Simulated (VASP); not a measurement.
# HfB in VASP: a series of runs

The runs below take HfB through single point, with PBE.

All numbers are computed with VASP 6.6.1; they aren't measurements. Logs are shortened: lines on timing, memory, paths and dates and some standing lists are left out, and cuts for length are marked.

**1. The cell of the first run**

It takes space group Fm-3m (No. 225, cubic). Conventional cell: a = 4.620 Å, b = 4.620 Å, c = 4.620 Å, α = 90.00°, β = 90.00°, γ = 90.00°. Hf (site symmetry m-3m) has 6 B at 2.31 Å within 3.1 Å. B (site symmetry m-3m) has 6 Hf at 2.31 Å within 3.1 Å.

**2. Single point, PBE**

Contents of INCAR:

```
PREC = Accurate
ENCUT = 520
EDIFF = 1E-6
ISMEAR = 1
SIGMA = 0.1
LREAL = F
LASPH = T
NELM = 60
ALGO = Normal
ISIF = 2
LWAVE = F
LCHARG = F
GGA = PE
NBANDS = 14
```

Contents of KPOINTS:

```
regular mesh
0
Gamma
  6 6 6
```

Contents of POSCAR:

```
HfB
1.0
    0.0000000000      2.3100000000      2.3100000000
    2.3100000000      0.0000000000      2.3100000000
    2.3100000000      2.3100000000      0.0000000000
Hf B
1 1
Direct
    0.5000000000      0.5000000000      0.5000000000
    0.0000000000      0.0000000000      0.0000000000
```

Potentials or basis: VASP PAW PBE potentials, release 64 (Hf_pv, B).

On the command line:

```sh
> cat potpaw_PBE.64/Hf_pv/POTCAR potpaw_PBE.64/B/POTCAR > POTCAR
> mpirun -np 1 vasp_std > vasp.out
```

OUTCAR:

```text
PREC = Accurate
   ENCUT = 520
   EDIFF = 1E-6
   ISMEAR = 1
   LREAL = F
   LASPH = T
   NELM = 60
   ISIF = 2
   GGA = PE

 ion  position               nearest neighbor table
   1  0.500  0.500  0.500-   2 2.31   2 2.31   2 2.31   2 2.31   2 2.31   2 2.31
   2  0.000  0.000  0.000-   1 2.31   1 2.31   1 2.31   1 2.31   1 2.31   1 2.31

  LATTYP: Found a face centered cubic cell.
 ALAT       =     4.6200000000

  Lattice vectors:

 A1 = (   0.0000000000,   2.3100000000,   2.3100000000)
 A2 = (   2.3100000000,   0.0000000000,   2.3100000000)
 A3 = (   2.3100000000,   2.3100000000,   0.0000000000)

Analysis of symmetry for initial positions (statically):
=====================================================================
 Subroutine PRICEL returns:
 Original cell was already a primitive cell.

 Routine SETGRP: Setting up the symmetry group for a
 face centered cubic supercell.

 Subroutine GETGRP returns: Found 48 space group operations
[... 9 lines left out ...]

 Routine SETGRP: Setting up the symmetry group for a
 face centered cubic supercell.

 Subroutine GETGRP returns: Found 48 space group operations
[... 11 lines left out ...]
                                     Primitive cell

  volume of cell :      24.6528

  direct lattice vectors                    reciprocal lattice vectors
     0.000000000  2.310000000  2.310000000    -0.216450216  0.216450216  0.216450216
     2.310000000  0.000000000  2.310000000     0.216450216 -0.216450216  0.216450216
     2.310000000  2.310000000  0.000000000     0.216450216  0.216450216 -0.216450216

  length of vectors
     3.266833329  3.266833329  3.266833329     0.374902772  0.374902772  0.374902772

  position of ions in fractional coordinates (direct lattice)
[... 8 lines left out ...]
----------------------------------------------------------------------------------------

 KPOINTS: regular mesh

Automatic generation of k-mesh.
 Grid dimensions read from file:
 generate k-points for:    6    6    6

 Generating k-lattice:

  Cartesian coordinates                     Fractional coordinates (reciprocal lattice)
    -0.036075036  0.036075036  0.036075036     0.166666667  0.000000000  0.000000000
     0.036075036 -0.036075036  0.036075036     0.000000000  0.166666667  0.000000000
     0.036075036  0.036075036 -0.036075036     0.000000000  0.000000000  0.166666667

  Length of vectors
     0.062483795  0.062483795  0.062483795

  Shift w.r.t. Gamma in fractional coordinates (k-lattice)
     0.000000000  0.000000000  0.000000000

 Subroutine IBZKPT returns following result:
 ===========================================

 Found     16 irreducible k-points:

 Following reciprocal coordinates:
            Coordinates               Weight
  0.000000  0.000000  0.000000      1.000000
  0.166667  0.000000  0.000000      8.000000
  0.333333  0.000000  0.000000      8.000000
  0.500000  0.000000  0.000000      4.000000
  0.166667  0.166667  0.000000      6.000000
  0.333333  0.166667  0.000000     24.000000
[... 8 lines left out ...]
 -0.333333  0.333333  0.166667     24.000000
 -0.333333  0.500000  0.166667     12.000000
   k-points           NKPTS =     16   k-points in BZ     NKDIM =     16   number of bands    NBANDS=     14
   number of dos      NEDOS =    301   number of ions     NIONS =      2
   total plane-waves  NPLWV =  13824
   dimension x,y,z NGX =    24 NGY =   24 NGZ =   24
   dimension x,y,z NGXF=    48 NGYF=   48 NGZF=   48
   ions per type =               1   1
   NGX,Y,Z   is equivalent  to a cutoff of  12.21, 12.21, 12.21 a.u.
   NGXF,Y,Z  is equivalent  to a cutoff of  24.43, 24.43, 24.43 a.u.
 SYSTEM =  unknown system
   PREC   = accura    normal or accurate (medium, high low for compatibility)
   ISTART =      0    job   : 0-new  1-cont  2-samecut
   ICHARG =      2    charge: 1-file 2-atom 10-const
   ISPIN  =      1    spin polarized calculation?
   LNONCOLLINEAR =      F non collinear calculations
   LSORBIT =      F    spin-orbit coupling
   LASPH  =      T    aspherical Exc in radial PAW
   ENCUT  =  520.0 eV  38.22 Ry    6.18 a.u.   6.07  6.07  6.07*2*pi/ulx,y,z
   NELM   =     60;   NELMIN=  2; NELMDL= -5     # of ELM steps
   EDIFF  = 0.1E-05   stopping-criterion for ELM
   LREAL  =      F    real-space projection
   EDIFFG = 0.1E-04   stopping-criterion for IOM
   NSW    =      0    number of steps for IOM
   IBRION =     -1    ionic relax: 0-MD 1-quasi-New 2-CG
   NFREE  =      0    steps in history (QN), initial steepest desc. (CG)
   ISIF   =      2    stress and relaxation
   ISYM   =      2    0-nonsym 1-usesym 2-fastsym
   POTIM  = 0.5000    time-step for ionic-motion
   TEBEG  =    0.0;   TEEND  =   0.0 temperature during run
   PSTRESS=    0.0 pullay stress
   NELECT =      13.0000    total number of electrons
   NUPDOWN=      -1.0000    fix difference up-down
   EMIN   =  10.00;   EMAX   =-10.00  energy-range for DOS
   EFERMI =   0.00;   METHOD = LEGACY
   ISMEAR =     1;   SIGMA  =   0.10  broadening in eV -4-tet -1-fermi 0-gaus
   EFERMI_NEDOS =   21; number of points for ismear=-14 and -15
   IALGO  =     38    algorithm
   IMIX   =      4    mixing-type and parameters
     AMIX     =   0.40;   BMIX     =  1.00
     AMIX_MAG =   1.60;   BMIX_MAG =  1.00
  volume/ion in A,a.u.               =      12.33        83.18
  Fermi-wavevector in a.u.,A,eV,Ry     =   1.322617  2.499383 23.800871  1.749315
  Thomas-Fermi vector in A             =   2.452285
   LORBIT       =      0    0 simple, 1 ext, 2 COOP (PROOUT), +10 PAW based schemes
   GGA     = PE    functional components
   LHFCALC =     F    Hartree Fock is set to
   AEXX    =    0.0000 exact exchange contribution
   IVDW    =     0    specifies the selected vdW correction
   LEPSILON=     F    determine dielectric tensor
   LRPA    =     F    only Hartree local field effects (RPA)
 non-spin polarized calculation
 Methfessel and Paxton  Order N= 1 SIGMA  =   0.10
  energy-cutoff  :      520.00
  volume of cell :       24.65
 maximum number of plane-waves:       680
   NGX = 13   NGY = 13   NGZ = 13

 number of electron      13.0000002 magnetization

 Free energy of the ion-electron system (eV)
  ---------------------------------------------------
  ext. energy  EPLUGINS =         0.00000000
  ---------------------------------------------------
  free energy    TOTEN  =       -17.16892035 eV

  energy without entropy =      -17.16714199  energy(sigma->0) =      -17.16832757

 E-fermi :   4.8929     XC(G=0): -12.3044

 val. band max:        4.8283651355   @ k =  -0.1667   0.1667   0.0000
 cond. band min:       4.8937671493   @ k =   0.5000   0.3333   0.1667
 fundamental gap:      0.0654020139
 Fermi energy:         4.8929381569

 k-point     1 :       0.0000    0.0000    0.0000
  band No.  band energies     occupation
      1     -23.1753      2.00000
      2     -23.1753      2.00000
      3     -23.1753      2.00000
      4      -4.4495      2.00000
      5       7.3267      0.00000
      6       7.3267      0.00000
      7       7.3267      0.00000
      8       9.0786      0.00000
      9       9.0786      0.00000
     10       9.0786      0.00000
     11       9.3512      0.00000
     12       9.3512      0.00000
     13      16.8044      0.00000
     14      18.1344      0.00000

 k-point     2 :       0.1667    0.0000    0.0000
  band No.  band energies     occupation
      1     -23.3681      2.00000
      2     -23.1949      2.00000
      3     -23.1949      2.00000
      4      -3.6730      2.00000
      5       5.4067     -0.00000
      6       6.0873     -0.00000
      7       6.0873     -0.00000
      8       8.3566      0.00000
      9       8.3566      0.00000
     10       9.8851      0.00000
     11      12.9019      0.00000
     12      12.9019      0.00000
     13      18.6280      0.00000
     14      18.8909      0.00000

 k-point     3 :       0.3333    0.0000    0.0000
  band No.  band energies     occupation
      1     -23.7328      2.00000
      2     -23.2338      2.00000
      3     -23.2338      2.00000
      4      -1.7550      2.00000
      5       2.9197      2.00000
      6       4.3523      2.00000
      7       4.3523      2.00000
      8      10.1944      0.00000
      9      10.1944      0.00000
     10      10.8398      0.00000
     11      16.9641      0.00000
     12      16.9641      0.00000
     13      17.0053      0.00000
     14      20.2958      0.00000

 k-point     4 :       0.5000    0.0000    0.0000
  band No.  band energies     occupation
      1     -23.9060      2.00000
      2     -23.2531      2.00000
      3     -23.2531      2.00000
      4       0.1055      2.00000
      5       1.0599      2.00000
      6       3.7516      2.00000
      7       3.7516      2.00000
      8      11.6673      0.00000
      9      11.6673      0.00000
     10      12.7198      0.00000
     11      13.5826      0.00000
     12      19.1422      0.00000
     13      19.1422      0.00000
     14      19.7048      0.00000

 k-point     5 :       0.1667    0.1667    0.0000
  band No.  band energies     occupation
      1     -23.3538      2.00000
      2     -23.2408      2.00000
      3     -23.2408      2.00000
      4      -3.4442      2.00000
      5       4.7091      2.02601
      6       6.1880     -0.00000
      7       6.7072     -0.00000
      8       6.7072     -0.00000
      9       9.7807      0.00000
     10      11.0752      0.00000
     11      11.0752      0.00000
[... 140 lines left out ...]
 k-point    14 :       0.5000    0.3333    0.1667
  band No.  band energies     occupation
      1     -23.7130      2.00000
      2     -23.4650      2.00000
      3     -23.3229      2.00000
      4      -0.8829      2.00000
      5       2.4414      2.00000
      6       4.0327      2.00000
      7       4.8938      0.98597
      8       8.8301      0.00000
      9      12.1944      0.00000
     10      12.9840      0.00000
     11      13.2855      0.00000
     12      17.4376      0.00000
     13      19.7775      0.00000
     14      20.1852      0.00000

 k-point    15 :      -0.3333    0.3333    0.1667
  band No.  band energies     occupation
      1     -23.7359      2.00000
      2     -23.5465      2.00000
      3     -23.3646      2.00000
      4      -0.2180      2.00000
      5       2.1825      2.00000
      6       3.8883      2.00000
      7       4.5508      2.00001
      8      10.2560      0.00000
      9      10.6259      0.00000
     10      12.7793      0.00000
     11      15.1829      0.00000
     12      16.6980      0.00000
     13      19.0985      0.00000
     14      20.2944      0.00000

 k-point    16 :      -0.3333    0.5000    0.1667
  band No.  band energies     occupation
      1     -23.7413      2.00000
      2     -23.5385      2.00000
      3     -23.4389      2.00000
      4      -0.8844      2.00000
      5       3.8030      2.00000
      6       3.9594      2.00000
      7       4.6036      2.00033
      8       9.1455      0.00000
      9      12.0195      0.00000
     10      12.9926      0.00000
     11      13.0519      0.00000
     12      15.9724      0.00000
     13      20.2016      0.00000
     14      20.5039      0.00000

------------------------ aborting loop because EDIFF is reached ----------------------------------------

  FORCE on cell =-STRESS in cart. coord.  units (eV):
  Direction    XX          YY          ZZ          XY          YZ          ZX
  --------------------------------------------------------------------------------------
  -------------------------------------------------------------------------------------
  Total        4.7079306      4.7079306      4.7079306      0.0000000      0.0000000     -0.0000000
  in kB      305.9670763    305.9670763    305.9670763      0.0000000      0.0000000     -0.0000000
  external PRESSURE =     305.9670763 kB  Pullay stress =       0.0000000 kB

 VOLUME and BASIS-vectors are now :
 -----------------------------------------------------------------------------
  energy-cutoff  :      520.00
  volume of cell :       24.65
      direct lattice vectors                 reciprocal lattice vectors
     0.000000000  2.310000000  2.310000000    -0.216450216  0.216450216  0.216450216
     2.310000000  0.000000000  2.310000000     0.216450216 -0.216450216  0.216450216
     2.310000000  2.310000000  0.000000000     0.216450216  0.216450216 -0.216450216

 POSITION                                       TOTAL-FORCE (eV/Angst)
 -----------------------------------------------------------------------------------
      2.31000      2.31000      2.31000        -0.000000      0.000000      0.000000
      0.00000      0.00000      0.00000         0.000000      0.000000     -0.000000
 -----------------------------------------------------------------------------------
    total drift:                               -0.000000     -0.000000      0.000000

  FREE ENERGIE OF THE ION-ELECTRON SYSTEM (eV)
  ---------------------------------------------------
  free  energy   TOTEN  =       -17.1689203547 eV

  energy  without entropy=      -17.1671419880  energy(sigma->0) =      -17.16832757
```

It took 3.6 s on 1 thread of Intel Xeon Platinum 8488C (Sapphire Rapids), shared host; peak memory 0.13 GiB.

Results:

| Quantity | Value |
| --- | --- |
| Free energy | -17.1689 eV |
| Pressure | 30.6 GPa |

Caveat: the k points lie up to 0.39 Å⁻¹ apart; spin-orbit coupling is left out, which moves the levels of the heavy elements.

**3. Single point, PBE**

Contents of INCAR:

```
SYSTEM = HfB
  PREC = Accurate
  ENCUT = 520
  EDIFF = 1E-6
  ISMEAR = 1
  SIGMA = 0.1
  LREAL = .False.
  LASPH = .True.
  NELM = 60
  ALGO = Normal
  ISIF = 2
  LWAVE = .False.
  LCHARG = .True.
  GGA = PE
  LELF = .True.
  LVHAR = .True.
  NBANDS = 14
```

Contents of KPOINTS:

```
Automatic mesh
0
Gamma
  6 6 6
  0 0 0
```

Changes to POSCAR since step 2:

```diff
@@ -8,3 +8,3 @@
 Direct
-    0.5000000000      0.5000000000      0.5000000000
+    0.5000000000      0.5000000000      0.5050000000
     0.0000000000      0.0000000000      0.0000000000
```

Potentials or basis: VASP PAW PBE potentials, release 64 (Hf_pv, B).

On the command line:

```sh
> cat potpaw_PBE.64/Hf_pv/POTCAR potpaw_PBE.64/B/POTCAR > POTCAR
> mpirun -np 1 vasp_std > vasp.out
```

Run time: 6.6 s. Hardware: 1 thread of Intel Xeon Platinum 8488C (Sapphire Rapids), shared host; peak memory 0.15 GiB.

Results (log left out):

```yaml
Free_energy: -17.1674 eV
Pressure: 30.6 GPa
Largest_force: 0.192 eV/Å
```

Forces on the atoms (eV/Å):
```
Hf  -0.136 -0.136  0.000
B    0.136  0.136  0.000
```

Levels at points of the mesh, in eV from the Fermi level:
```csv
k point,band 5,band 6,band 7,band 8,band 9,band 10
"(0.00, 0.00, 0.00)",2.43,2.43,2.43,4.14,4.18,4.19
"(0.50, 0.00, 0.00)",-3.83,-1.14,-1.14,6.77,6.77,7.83
"(0.00, 0.00, 0.50)",-3.83,-1.14,-1.14,6.77,6.77,7.83
"(0.50, 0.50, 0.00)",-0.87,-0.68,2.60,2.61,6.49,8.15
"(0.00, 0.50, 0.50)",-0.87,-0.68,2.60,2.60,6.48,8.15
```

Caveat: the k points lie up to 0.39 Å⁻¹ apart; spin-orbit coupling is left out, which moves the levels of the heavy elements.
